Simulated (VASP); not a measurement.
# Al16P17 (a cell with a defect) in VASP: single point with PBE

Aim: the single point of Al16P17 (a cell with a defect) with PBE.

Everything below comes from runs of VASP 6.6.1. Logs are shortened: lines on timing, memory, paths and dates and some standing lists are left out, and cuts for length are marked.

**1. The cell of the first run**

The cell holds a defect, 33 atoms: a = 9.539 Å, b = 9.539 Å, c = 9.539 Å, α = 109.47°, β = 109.47°, γ = 109.47°.

**2. Single point, PBE, collinear spin (with an interstitial atom, then relaxed in part)**

Contents of INCAR:

```
ALGO = Normal ; EDIFF = 1E-6
ENCUT = 400 ; GGA = PE
GGA_COMPAT = False ; ISIF = 2
ISMEAR = 0 ; ISPIN = 2
KPAR = 2 ; LASPH = True
LCHARG = False ; LORBIT = 11
LREAL = Auto ; LWAVE = False
MAGMOM = 0 0 0.091 0 0.091 0.091 0 0 0 0 0 0.091 0 0 0 0 0.091 0 0.091 0 0.091 0.091 0 0 0 0 0.091 0 0 0 0.091 0 0.091 ; NBANDS = 92
NCORE = 2 ; NELECT = 131.0
NELM = 200 ; PREC = Accurate
SIGMA = 0.01
```

Contents of KPOINTS:

```
Automatic mesh
0
Gamma
  2 2 2
  0.5 0.5 0.5
```

Contents of POSCAR:

```
Al16P17
1.0
    5.5073398859      5.5073398859     -5.5073398859
   -5.5073398859     -5.5073398859     -5.5073398859
   -5.5073398859      5.5073398859      5.5073398859
Al P
16 17
Direct
    0.2578903325      0.0060416630      0.7594813146
    0.4962480274      0.7500037930      0.7451516630
    0.7343270892      0.4890679127      0.7202315024
    0.7339458646     -0.0047599295      0.2393530319
   -0.0041447046      1.0088110433     -0.0154512244
    0.2403565501      0.7503388691     -0.0024730864
    0.4868062334      0.5043368719     -0.0072723157
    0.7567412561      0.2546628032      0.0017645895
    0.0036755460      0.2528316855      0.7459660859
    0.5189977872      0.0093307391      0.5114522094
    0.7446257356      0.7506162759      0.4904141226
    0.0703895437      0.7698895260      0.3189032777
    0.2583037984      0.4923917639      0.2522270192
    0.5013845378      0.2480542889      0.2418658943
    0.0025970046      0.4937129136      0.5018733750
    0.2534736317      0.2458110671      0.4982887600
    0.2473158440      1.0023163900      0.0014100996
    0.4881713818      0.7503096869     -0.0090443849
    0.7311879404      0.4974930257     -0.0197419577
    0.7587218114      0.0041308932      0.4974344340
   -0.0158000377      0.9939349795      0.2351076217
    0.2845955734      0.7519562456      0.2629517708
    0.5040728470      0.4973548456      0.2433590230
    0.7534308798      0.2529681008      0.2477037824
    0.0036684394      0.2610421824     -0.0030599575
    0.5047069125      1.0065315566      0.7531948982
    0.7430304701      0.7502653720      0.7391078285
    0.0037361702      0.7500346123      0.5206381940
    0.2487941308      0.4927952386      0.4966134767
    0.4912654639      0.2370355212      0.4825988557
   -0.0048122223      0.4980035785      0.7482835595
    0.2491773890      0.2462623276      0.7444623523
   -0.0574063494      0.7426365666      0.0489584024
```

Potentials or basis: VASP PAW PBE potentials, release 64 (Al, P).

Run with:

```bash
> cat potpaw_PBE.64/Al/POTCAR potpaw_PBE.64/P/POTCAR > POTCAR
> mpirun -np 4 vasp_std > vasp.out
```

OUTCAR:

```text
EDIFF = 1E-6
   ENCUT = 400
   GGA = PE
   ISIF = 2
   ISMEAR = 0
   ISPIN = 2
   LASPH = True
   LORBIT = 11
   LREAL = Auto
   NELECT = 131.0
   NELM = 200
   PREC = Accurate

 ion  position               nearest neighbor table
   1  0.258  0.006  0.759-  17 2.35  32 2.37  26 2.37  28 2.39
   2  0.496  0.750  0.745-  18 2.37  27 2.37  26 2.40  29 2.40
   3  0.734  0.489  0.720-  30 2.33  31 2.38  27 2.41  19 2.47  33 2.69
   4  0.734  0.995  0.239-  18 2.35  20 2.36  24 2.37  21 2.41
   5  0.996  0.009  0.985-  25 2.34  17 2.37  27 2.41  21 2.48  33 2.73
   6  0.240  0.750  0.998-  17 2.37  31 2.38  18 2.39  22 2.42  33 3.02
   7  0.487  0.504  0.993-  18 2.35  23 2.37  32 2.37  19 2.39
   8  0.757  0.255  0.002-  25 2.35  24 2.36  26 2.38  19 2.48
   9  0.004  0.253  0.746-  31 2.36  20 2.36  32 2.37  25 2.37
  10  0.519  0.009  0.511-  20 2.35  22 2.36  26 2.36  30 2.37
  11  0.745  0.751  0.490-  20 2.35  23 2.36  27 2.38  28 2.39
  12  0.070  0.770  0.319-  28 2.26  22 2.32  33 2.33  21 2.78  19 3.08
  13  0.258  0.492  0.252-  23 2.36  29 2.36  25 2.37  22 2.37
  14  0.501  0.248  0.242-  17 2.36  23 2.36  30 2.37  24 2.37
  15  0.003  0.494  0.502-  31 2.36  24 2.37  29 2.37  28 2.39
  16  0.253  0.246  0.498-  30 2.35  32 2.36  29 2.38  21 2.50
  17  0.247  0.002  0.001-   1 2.35  14 2.36   6 2.37   5 2.37
  18  0.488  0.750  0.991-   7 2.35   4 2.35   2 2.37   6 2.39
  19  0.731  0.497  0.980-  33 2.22   7 2.39   3 2.47   8 2.48  12 3.08
  20  0.759  0.004  0.497-  10 2.35  11 2.35   9 2.36   4 2.36
  21  0.984  0.994  0.235-  33 2.26   4 2.41   5 2.48  16 2.50  12 2.78
  22  0.285  0.752  0.263-  12 2.32  10 2.36  13 2.37   6 2.42
  23  0.504  0.497  0.243-  11 2.36  13 2.36  14 2.36   7 2.37
  24  0.753  0.253  0.248-   8 2.36  15 2.37  14 2.37   4 2.37
  25  0.004  0.261  0.997-   5 2.34   8 2.35  13 2.37   9 2.37
  26  0.505  0.007  0.753-  10 2.36   1 2.37   8 2.38   2 2.40
  27  0.743  0.750  0.739-   2 2.37  11 2.38   3 2.41   5 2.41
  28  0.004  0.750  0.521-  12 2.26   1 2.39  15 2.39  11 2.39
  29  0.249  0.493  0.497-  13 2.36  15 2.37  16 2.38   2 2.40
  30  0.491  0.237  0.483-   3 2.33  16 2.35  14 2.37  10 2.37
  31  0.995  0.498  0.748-   9 2.36  15 2.36   6 2.38   3 2.38
  32  0.249  0.246  0.744-  16 2.36   9 2.37   1 2.37   7 2.37
  33  0.943  0.743  0.049-  19 2.22  21 2.26  12 2.33   3 2.69   5 2.73   6 3.02

  LATTYP: Found a body centered cubic cell.
 ALAT       =    11.0146797718

  Lattice vectors:

 A1 = (   5.5073398859,   5.5073398859,  -5.5073398859)
 A2 = (  -5.5073398859,  -5.5073398859,  -5.5073398859)
 A3 = (  -5.5073398859,   5.5073398859,   5.5073398859)

Analysis of symmetry for initial positions (statically):
=====================================================================
 Subroutine PRICEL returns:
 Original cell was already a primitive cell.

 Routine SETGRP: Setting up the symmetry group for a
 body centered cubic supercell.

 Subroutine GETGRP returns: Found  1 space group operations
 (whereof  1 operations were pure point group operations)
 out of a pool of 48 trial point group operations.

The static configuration has the point symmetry C_1 .

Analysis of symmetry for dynamics (positions and initial velocities):
=====================================================================
 Subroutine PRICEL returns:
 Original cell was already a primitive cell.

 Routine SETGRP: Setting up the symmetry group for a
 body centered cubic supercell.

 Subroutine GETGRP returns: Found  1 space group operations
 (whereof  1 operations were pure point group operations)
 out of a pool of 48 trial point group operations.

The dynamic configuration has the point symmetry C_1 .

Analysis of structural, dynamic, and magnetic symmetry:
=====================================================================
 Subroutine PRICEL returns:
 Original cell was already a primitive cell.

 Routine SETGRP: Setting up the symmetry group for a
 body centered cubic supercell.

 Subroutine GETGRP returns: Found  1 space group operations
 (whereof  1 operations were pure point group operations)
[... 126 lines left out ...]
   number of dos      NEDOS =    301   number of ions     NIONS =     33
   total plane-waves  NPLWV = 262144
   dimension x,y,z NGX =    64 NGY =   64 NGZ =   64
   dimension x,y,z NGXF=   128 NGYF=  128 NGZF=  128
   ions per type =              16  17
   NGX,Y,Z   is equivalent  to a cutoff of  11.15, 11.15, 11.15 a.u.
   NGXF,Y,Z  is equivalent  to a cutoff of  22.31, 22.31, 22.31 a.u.
 SYSTEM =  unknown system
   PREC   = accura    normal or accurate (medium, high low for compatibility)
   ISTART =      0    job   : 0-new  1-cont  2-samecut
   ICHARG =      2    charge: 1-file 2-atom 10-const
   ISPIN  =      2    spin polarized calculation?
   LNONCOLLINEAR =      F non collinear calculations
   LSORBIT =      F    spin-orbit coupling
   LASPH  =      T    aspherical Exc in radial PAW
   ENCUT  =  400.0 eV  29.40 Ry    5.42 a.u.  15.56 15.56 15.56*2*pi/ulx,y,z
   NELM   =    200;   NELMIN=  2; NELMDL= -5     # of ELM steps
   EDIFF  = 0.1E-05   stopping-criterion for ELM
   LREAL  =      T    real-space projection
   EDIFFG = 0.1E-04   stopping-criterion for IOM
   NSW    =      0    number of steps for IOM
   IBRION =     -1    ionic relax: 0-MD 1-quasi-New 2-CG
   NFREE  =      0    steps in history (QN), initial steepest desc. (CG)
   ISIF   =      2    stress and relaxation
   ISYM   =      2    0-nonsym 1-usesym 2-fastsym
   POTIM  = 0.5000    time-step for ionic-motion
   TEBEG  =    0.0;   TEEND  =   0.0 temperature during run
   PSTRESS=    0.0 pullay stress
   NELECT =     131.0000    total number of electrons
   NUPDOWN=      -1.0000    fix difference up-down
   EMIN   =  10.00;   EMAX   =-10.00  energy-range for DOS
   EFERMI =   0.00;   METHOD = LEGACY
   ISMEAR =     0;   SIGMA  =   0.01  broadening in eV -4-tet -1-fermi 0-gaus
   EFERMI_NEDOS =   21; number of points for ismear=-14 and -15
   IALGO  =     38    algorithm
   IMIX   =      4    mixing-type and parameters
     AMIX     =   0.40;   BMIX     =  1.00
     AMIX_MAG =   1.60;   BMIX_MAG =  1.00
  volume/ion in A,a.u.               =      20.25       136.64
  Fermi-wavevector in a.u.,A,eV,Ry     =   0.951050  1.797224 12.306419  0.904496
  Thomas-Fermi vector in A             =   2.079484
   LORBIT       =     11    0 simple, 1 ext, 2 COOP (PROOUT), +10 PAW based schemes
   GGA     = PE    functional components
   LHFCALC =     F    Hartree Fock is set to
   AEXX    =    0.0000 exact exchange contribution
   IVDW    =     0    specifies the selected vdW correction
   LEPSILON=     F    determine dielectric tensor
   LRPA    =     F    only Hartree local field effects (RPA)
 spin polarized calculation
 Gauss-broadening in eV      SIGMA  =   0.01
  energy-cutoff  :      400.00
  volume of cell :      668.17
 maximum number of plane-waves:     12134
 NGX is ok and might be reduce to    64

 number of electron     130.9999993 magnetization       0.4999872

 Free energy of the ion-electron system (eV)
  ---------------------------------------------------
  ext. energy  EPLUGINS =         0.00000000
  ---------------------------------------------------
  free energy    TOTEN  =      -178.76807811 eV

  energy without entropy =     -178.76807811  energy(sigma->0) =     -178.76807811

 E-fermi :   4.9979     XC(G=0):  -9.1893

 val. band max:        4.9601367974   @ k =   0.2500   0.2500   0.2500
 cond. band min:       5.0355762867   @ k =   0.2500  -0.2500   0.2500
 fundamental gap:      0.0754394893
 Fermi energy:         4.9978568875

 spin component 1

 k-point     1 :       0.2500    0.2500    0.2500
  band No.  band energies     occupation
      1      -8.1796      1.00000
      2      -6.3163      1.00000
      3      -6.1984      1.00000
      4      -6.1527      1.00000
      5      -5.5867      1.00000
      6      -5.5746      1.00000
[... 309 lines left out ...]
     76       8.0926      0.00000
     77       8.1997      0.00000
 Fermi energy:         4.9978568875

 spin component 2

 k-point     1 :       0.2500    0.2500    0.2500
  band No.  band energies     occupation
      1      -8.0903      1.00000
      2      -6.2978      1.00000
      3      -6.1809      1.00000
      4      -6.1442      1.00000
      5      -5.5691      1.00000
      6      -5.5565      1.00000
[... 309 lines left out ...]
     76       8.1021      0.00000
     77       8.2099      0.00000
 [bands above 77 left out]

------------------------ aborting loop because EDIFF is reached ----------------------------------------

  FORCE on cell =-STRESS in cart. coord.  units (eV):
  Direction    XX          YY          ZZ          XY          YZ          ZX
  --------------------------------------------------------------------------------------
  -------------------------------------------------------------------------------------
  Total      -12.8500570     -6.8498702    -12.9184554     -0.8932069     -0.5266901     -1.8070747
  in kB      -30.8127176    -16.4250724    -30.9767280     -2.1417907     -1.2629324     -4.3331234
  external PRESSURE =     -26.0715060 kB  Pullay stress =       0.0000000 kB

 VOLUME and BASIS-vectors are now :
 -----------------------------------------------------------------------------
  energy-cutoff  :      400.00
  volume of cell :      668.17
      direct lattice vectors                 reciprocal lattice vectors
     5.507339886  5.507339886 -5.507339886     0.000000000  0.090787932 -0.090787932
    -5.507339886 -5.507339886 -5.507339886    -0.090787932  0.000000000 -0.090787932
    -5.507339886  5.507339886  5.507339886    -0.090787932  0.090787932  0.000000000

 POSITION                                       TOTAL-FORCE (eV/Angst)
 -----------------------------------------------------------------------------------
     -2.79571      5.56974      2.72916        -0.006957     -0.001998      0.007164
     -5.50132      2.70628     -2.75973         0.001842     -0.001057     -0.000173
     -2.61583      5.31729     -2.77109        -0.017593      0.010612     -0.008726
     -2.75723     -0.12084     -8.20502        -0.016250      0.000007      0.002070
      0.01374     10.85823     -0.11079         0.014668      0.005521      0.011747
     -8.30237      2.68507      0.03762        -0.000120      0.005969     -0.003622
[... 25 lines left out ...]
     -4.08395      4.11606      1.37145         0.000176     -0.000357     -0.000338
      0.83160      1.37086     -9.01151        -0.029659      0.022797      0.037227
 -----------------------------------------------------------------------------------
    total drift:                                0.002835      0.001221      0.000416

  FREE ENERGIE OF THE ION-ELECTRON SYSTEM (eV)
  ---------------------------------------------------
  free  energy   TOTEN  =      -178.7680781064 eV

  energy  without entropy=     -178.7680781055  energy(sigma->0) =     -178.76807811

 total charge

# of ion       s       p       d       tot
------------------------------------------
    1        0.391   0.374   0.000   0.765
    2        0.390   0.366   0.000   0.756
    3        0.396   0.361   0.000   0.757
    4        0.393   0.371   0.000   0.765
    5        0.396   0.357   0.000   0.752
    6        0.389   0.361   0.000   0.750
[... 25 lines left out ...]
   32        1.010   1.572   0.000   2.582
   33        1.108   1.339   0.000   2.448
--------------------------------------------------
tot         23.656  32.166   0.000  55.822

 magnetization (x)

# of ion       s       p       d       tot
------------------------------------------
    1       -0.000   0.000   0.000   0.000
    2       -0.000   0.000   0.000  -0.000
    3        0.001   0.001   0.000   0.002
    4        0.000   0.001   0.000   0.001
    5        0.001   0.001   0.000   0.002
    6        0.001   0.000   0.000   0.001
[... 25 lines left out ...]
   32        0.001   0.006   0.000   0.007
   33        0.004   0.081   0.000   0.085
--------------------------------------------------
tot          0.018   0.211   0.000   0.229
```

Run time: 6.7 min. Hardware: 4 MPI ranks of Oxide Virtual Turin-like, shared host; peak memory 0.49 GiB.

Results:

```yaml
Free_energy: -178.7681 eV
Largest_force: 0.056 eV/Å
Net_moment: 0.50 μB per cell
Site_moments: Al +0.00, -0.00, +0.01 (each value once); P +0.00, +0.02, +0.01, +0.03, +0.09 (each value once) μB
Valence_electrons_inside_the_program's_atomic_spheres: Al 0.77, 0.76, 0.75 (each value once); P 2.58, 2.59, 2.52, 2.51, 2.57, 2.56, 2.60, 2.45 (each value once)
```

Forces on the atoms (eV/Å):
```
Al  -0.007 -0.002  0.007
Al   0.002 -0.001  0.000
Al  -0.018  0.011 -0.009
Al  -0.016  0.000  0.002
Al   0.015  0.006  0.012
Al   0.000  0.006 -0.004
Al   0.010  0.005  0.007
Al   0.011  0.014  0.003
Al  -0.002 -0.007  0.005
Al   0.007 -0.005 -0.003
Al   0.004  0.017 -0.005
Al   0.001 -0.013 -0.013
Al  -0.001 -0.004  0.001
Al  -0.005 -0.007  0.004
Al  -0.002 -0.001  0.002
Al  -0.011  0.015 -0.018
P    0.007 -0.003 -0.002
P    0.001 -0.006 -0.008
P   -0.023 -0.021 -0.038
P   -0.008 -0.002 -0.009
P    0.053  0.001  0.019
P   -0.013 -0.015  0.009
P    0.005 -0.001  0.007
P    0.003 -0.002  0.003
P   -0.001  0.003 -0.001
P   -0.009  0.010 -0.003
P    0.007  0.001 -0.004
P    0.008 -0.018 -0.004
P    0.007  0.009  0.003
P    0.003  0.000  0.005
P    0.003 -0.013 -0.004
P    0.000  0.000  0.000
P   -0.030  0.023  0.037
```

Caveat: the k points lie up to 0.40 Å⁻¹ apart; the cell carries a net charge on a neutralising background, which shifts energy and pressure; the cell differs from its parent crystal (with an interstitial atom, then relaxed in part); the cell is charged against a uniform background, so pressure and absolute levels hang on convention.
